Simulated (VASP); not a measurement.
# KF (Fm-3m) in VASP: single point with PBE

Aim: the single point of KF with PBE.

Program: VASP 6.6.1. These are calculated values, not measurements. Logs are shortened: lines on timing, memory, paths and dates and some standing lists are left out, and cuts for length are marked.

### 1 The cell of the first run

It takes space group Fm-3m (No. 225, cubic). Conventional cell: a = 5.344 Å, b = 5.344 Å, c = 5.344 Å, α = 90.00°, β = 90.00°, γ = 90.00°. Within 3.5 Å of K (site symmetry m-3m) lie 6 F at 2.67 Å. Within 3.5 Å of F (site symmetry m-3m) lie 6 K at 2.67 Å.

### 2 Single point, PBE

INCAR reads:

```
SYSTEM = KF
PREC = Accurate
ENCUT = 600
EDIFF = 1E-6
ISMEAR = 0
SIGMA = 0.01
LREAL = .FALSE.
LASPH = .TRUE.
NELM = 120
ALGO = Normal
ISIF = 2
LWAVE = .FALSE.
LCHARG = .FALSE.
GGA = PE
NBANDS = 15
GGA_COMPAT = .FALSE.
```

KPOINTS reads:

```
regular mesh
0
G
  5 5 5
  0 0 0
```

POSCAR reads:

```
KF
1.0
    0.0000000000      2.6718500000      2.6718500000
    2.6718500000      0.0000000000      2.6718500000
    2.6718500000      2.6718500000      0.0000000000
K F
1 1
Direct
    0.0000000000      0.0000000000      0.0000000000
    0.5000000000      0.5000000000      0.5000000000
```

Potentials or basis: VASP PAW PBE potentials, release 64 (K_sv, F).

On the command line:

```sh
$ cat potpaw_PBE.64/K_sv/POTCAR potpaw_PBE.64/F/POTCAR > POTCAR
$ mpirun -np 1 vasp_std > vasp.out
```

OUTCAR:

```text
SYSTEM = KF
   PREC = Accurate
   ENCUT = 600
   EDIFF = 1E-6
   ISMEAR = 0
   LREAL = .FALSE.
   LASPH = .TRUE.
   NELM = 120
   ISIF = 2
   GGA = PE

 ion  position               nearest neighbor table
   1  0.000  0.000  0.000-   2 2.67   2 2.67   2 2.67   2 2.67   2 2.67   2 2.67
   2  0.500  0.500  0.500-   1 2.67   1 2.67   1 2.67   1 2.67   1 2.67   1 2.67

  LATTYP: Found a face centered cubic cell.
 ALAT       =     5.3437000000

  Lattice vectors:

 A1 = (   0.0000000000,   2.6718500000,   2.6718500000)
 A2 = (   2.6718500000,   0.0000000000,   2.6718500000)
 A3 = (   2.6718500000,   2.6718500000,   0.0000000000)

Analysis of symmetry for initial positions (statically):
=====================================================================
 Subroutine PRICEL returns:
 Original cell was already a primitive cell.

 Routine SETGRP: Setting up the symmetry group for a
 face centered cubic supercell.

 Subroutine GETGRP returns: Found 48 space group operations
 (whereof 48 operations were pure point group operations)
 out of a pool of 48 trial point group operations.

The static configuration has the point symmetry O_h .

Analysis of symmetry for dynamics (positions and initial velocities):
=====================================================================
 Subroutine PRICEL returns:
 Original cell was already a primitive cell.

 Routine SETGRP: Setting up the symmetry group for a
 face centered cubic supercell.

 Subroutine GETGRP returns: Found 48 space group operations
 (whereof 48 operations were pure point group operations)
 out of a pool of 48 trial point group operations.

The dynamic configuration has the point symmetry O_h .

 Subroutine INISYM returns: Found 48 space group operations
 (whereof 48 operations are pure point group operations),
 and found     1 'primitive' translations

----------------------------------------------------------------------------------------

                                     Primitive cell

  volume of cell :      38.1475

  direct lattice vectors                    reciprocal lattice vectors
     0.000000000  2.671850000  2.671850000    -0.187136254  0.187136254  0.187136254
     2.671850000  0.000000000  2.671850000     0.187136254 -0.187136254  0.187136254
     2.671850000  2.671850000  0.000000000     0.187136254  0.187136254 -0.187136254

  length of vectors
     3.778566507  3.778566507  3.778566507     0.324129500  0.324129500  0.324129500

  position of ions in fractional coordinates (direct lattice)
     0.000000000  0.000000000  0.000000000
     0.500000000  0.500000000  0.500000000

  ion indices of the primitive-cell ions
   primitive index   ion index
                 1           1
                 2           2

----------------------------------------------------------------------------------------

 KPOINTS: regular mesh

Automatic generation of k-mesh.
 Grid dimensions read from file:
 generate k-points for:    5    5    5

 Generating k-lattice:

  Cartesian coordinates                     Fractional coordinates (reciprocal lattice)
    -0.037427251  0.037427251  0.037427251     0.200000000  0.000000000  0.000000000
     0.037427251 -0.037427251  0.037427251     0.000000000  0.200000000  0.000000000
     0.037427251  0.037427251 -0.037427251     0.000000000  0.000000000  0.200000000

  Length of vectors
     0.064825900  0.064825900  0.064825900

  Shift w.r.t. Gamma in fractional coordinates (k-lattice)
     0.000000000  0.000000000  0.000000000

 Subroutine IBZKPT returns following result:
 ===========================================

 Found     10 irreducible k-points:

 Following reciprocal coordinates:
            Coordinates               Weight
  0.000000  0.000000  0.000000      1.000000
  0.200000  0.000000  0.000000      8.000000
  0.400000  0.000000  0.000000      8.000000
  0.200000  0.200000  0.000000      6.000000
  0.400000  0.200000  0.000000     24.000000
 -0.400000  0.200000  0.000000     24.000000
 -0.200000  0.200000  0.000000     12.000000
  0.400000  0.400000  0.000000      6.000000
 -0.400000  0.400000  0.000000     12.000000
 -0.400000  0.400000  0.200000     24.000000
   k-points           NKPTS =     10   k-points in BZ     NKDIM =     10   number of bands    NBANDS=     15
   number of dos      NEDOS =    301   number of ions     NIONS =      2
   total plane-waves  NPLWV =  27000
   dimension x,y,z NGX =    30 NGY =   30 NGZ =   30
   dimension x,y,z NGXF=    60 NGYF=   60 NGZF=   60
   ions per type =               1   1
   NGX,Y,Z   is equivalent  to a cutoff of  13.20, 13.20, 13.20 a.u.
   NGXF,Y,Z  is equivalent  to a cutoff of  26.40, 26.40, 26.40 a.u.
 SYSTEM =  KF
   PREC   = accura    normal or accurate (medium, high low for compatibility)
   ISTART =      0    job   : 0-new  1-cont  2-samecut
   ICHARG =      2    charge: 1-file 2-atom 10-const
   ISPIN  =      1    spin polarized calculation?
   LNONCOLLINEAR =      F non collinear calculations
   LSORBIT =      F    spin-orbit coupling
   LASPH  =      T    aspherical Exc in radial PAW
   ENCUT  =  600.0 eV  44.10 Ry    6.64 a.u.   7.55  7.55  7.55*2*pi/ulx,y,z
   NELM   =    120;   NELMIN=  2; NELMDL= -5     # of ELM steps
   EDIFF  = 0.1E-05   stopping-criterion for ELM
   LREAL  =      F    real-space projection
   EDIFFG = 0.1E-04   stopping-criterion for IOM
   NSW    =      0    number of steps for IOM
   IBRION =     -1    ionic relax: 0-MD 1-quasi-New 2-CG
   NFREE  =      0    steps in history (QN), initial steepest desc. (CG)
   ISIF   =      2    stress and relaxation
   ISYM   =      2    0-nonsym 1-usesym 2-fastsym
   POTIM  = 0.5000    time-step for ionic-motion
   TEBEG  =    0.0;   TEEND  =   0.0 temperature during run
   PSTRESS=    0.0 pullay stress
   NELECT =      16.0000    total number of electrons
   NUPDOWN=      -1.0000    fix difference up-down
   EMIN   =  10.00;   EMAX   =-10.00  energy-range for DOS
   EFERMI =   0.00;   METHOD = LEGACY
   ISMEAR =     0;   SIGMA  =   0.01  broadening in eV -4-tet -1-fermi 0-gaus
   EFERMI_NEDOS =   21; number of points for ismear=-14 and -15
   IALGO  =     38    algorithm
   IMIX   =      4    mixing-type and parameters
     AMIX     =   0.40;   BMIX     =  1.00
     AMIX_MAG =   1.60;   BMIX_MAG =  1.00
  volume/ion in A,a.u.               =      19.07       128.72
  Fermi-wavevector in a.u.,A,eV,Ry     =   1.225442  2.315750 20.431978  1.501708
  Thomas-Fermi vector in A             =   2.360480
   LORBIT       =      0    0 simple, 1 ext, 2 COOP (PROOUT), +10 PAW based schemes
   GGA     = PE    functional components
   LHFCALC =     F    Hartree Fock is set to
   AEXX    =    0.0000 exact exchange contribution
   IVDW    =     0    specifies the selected vdW correction
   LEPSILON=     F    determine dielectric tensor
   LRPA    =     F    only Hartree local field effects (RPA)
 non-spin polarized calculation
 Gauss-broadening in eV      SIGMA  =   0.01
  energy-cutoff  :      600.00
  volume of cell :       38.15
 maximum number of plane-waves:      1295
 NGX is ok and might be reduce to    30

 number of electron      15.9999997 magnetization

 Free energy of the ion-electron system (eV)
  ---------------------------------------------------
  ext. energy  EPLUGINS =         0.00000000
  ---------------------------------------------------
  free energy    TOTEN  =        -8.29189520 eV

  energy without entropy =       -8.29189520  energy(sigma->0) =       -8.29189520

 E-fermi :  -2.7259     XC(G=0):  -8.4036

 val. band max:       -2.8063922129   @ k =   0.0000   0.0000   0.0000
 cond. band min:       3.3607737966   @ k =   0.0000   0.0000   0.0000
 fundamental gap:      6.1671660095
 Fermi energy:        -2.7259429936

 k-point     1 :       0.0000    0.0000    0.0000
  band No.  band energies     occupation
      1     -28.9421      2.00000
      2     -21.4636      2.00000
      3     -12.1931      2.00000
      4     -12.1931      2.00000
      5     -12.1931      2.00000
      6      -2.8064      2.00000
      7      -2.8064      2.00000
      8      -2.8064      2.00000
      9       3.3608      0.00000
     10       7.8747      0.00000
     11       7.8747      0.00000
     12       7.8747      0.00000
     13       9.5465      0.00000
     14       9.5465      0.00000
     15      14.1340      0.00000

 k-point     2 :       0.2000    0.0000    0.0000
  band No.  band energies     occupation
      1     -28.9097      2.00000
      2     -21.4934      2.00000
      3     -12.2891      2.00000
      4     -12.2059      2.00000
      5     -12.2059      2.00000
      6      -3.1200      2.00000
      7      -2.9297      2.00000
      8      -2.9297      2.00000
      9       4.3937      0.00000
     10       7.3950      0.00000
     11       8.3758      0.00000
     12       8.3758      0.00000
     13       9.9185      0.00000
     14       9.9185      0.00000
     15      15.6723      0.00000

 k-point     3 :       0.4000    0.0000    0.0000
  band No.  band energies     occupation
      1     -28.8565      2.00000
      2     -21.5424      2.00000
      3     -12.4416      2.00000
      4     -12.2263      2.00000
      5     -12.2263      2.00000
      6      -3.5350      2.00000
      7      -3.1212      2.00000
      8      -3.1212      2.00000
      9       6.0768      0.00000
     10       7.4941      0.00000
     11       9.1535      0.00000
     12       9.1535      0.00000
     13      11.0923      0.00000
     14      11.0923      0.00000
     15      14.0102      0.00000
[... 91 lines left out ...]
 k-point     9 :      -0.4000    0.4000    0.0000
  band No.  band energies     occupation
      1     -28.8258      2.00000
      2     -21.4967      2.00000
      3     -12.6861      2.00000
      4     -12.4185      2.00000
      5     -12.3614      2.00000
      6      -3.0591      2.00000
      7      -3.0087      2.00000
      8      -2.9595      2.00000
      9       5.9106      0.00000
     10       8.0350      0.00000
     11       8.1960      0.00000
     12      10.8082      0.00000
     13      11.0383      0.00000
     14      12.1725      0.00000
     15      12.5658      0.00000

 k-point    10 :      -0.4000    0.4000    0.2000
  band No.  band energies     occupation
      1     -28.8305      2.00000
      2     -21.5098      2.00000
      3     -12.5626      2.00000
      4     -12.5005      2.00000
      5     -12.2826      2.00000
      6      -3.2351      2.00000
      7      -3.0562      2.00000
      8      -2.9433      2.00000
      9       6.5355      0.00000
     10       7.1083      0.00000
     11       8.5577      0.00000
     12      10.6663      0.00000
     13      10.8188      0.00000
     14      12.0758      0.00000
     15      12.9088      0.00000

------------------------ aborting loop because EDIFF is reached ----------------------------------------

  FORCE on cell =-STRESS in cart. coord.  units (eV):
  Direction    XX          YY          ZZ          XY          YZ          ZX
  --------------------------------------------------------------------------------------
  -------------------------------------------------------------------------------------
  Total        0.3303293      0.3303293      0.3303293      0.0000000      0.0000000     -0.0000000
  in kB       13.8736743     13.8736743     13.8736743      0.0000000      0.0000000     -0.0000000
  external PRESSURE =      13.8736743 kB  Pullay stress =       0.0000000 kB

 VOLUME and BASIS-vectors are now :
 -----------------------------------------------------------------------------
  energy-cutoff  :      600.00
  volume of cell :       38.15
      direct lattice vectors                 reciprocal lattice vectors
     0.000000000  2.671850000  2.671850000    -0.187136254  0.187136254  0.187136254
     2.671850000  0.000000000  2.671850000     0.187136254 -0.187136254  0.187136254
     2.671850000  2.671850000  0.000000000     0.187136254  0.187136254 -0.187136254

 POSITION                                       TOTAL-FORCE (eV/Angst)
 -----------------------------------------------------------------------------------
      0.00000      0.00000      0.00000        -0.000000     -0.000000     -0.000000
      2.67185      2.67185      2.67185         0.000000      0.000000      0.000000
 -----------------------------------------------------------------------------------
    total drift:                                0.000000      0.000000      0.000000

  FREE ENERGIE OF THE ION-ELECTRON SYSTEM (eV)
  ---------------------------------------------------
  free  energy   TOTEN  =        -8.2918951994 eV

  energy  without entropy=       -8.2918951994  energy(sigma->0) =       -8.29189520
```

It took 10 s on 1 thread of Intel Xeon 8481C, shared host; peak memory 0.17 GiB.

What came out:

* Free energy: -8.2919 eV
* Pressure: 1.4 GPa
* Band gap on the k mesh: 6.17 eV
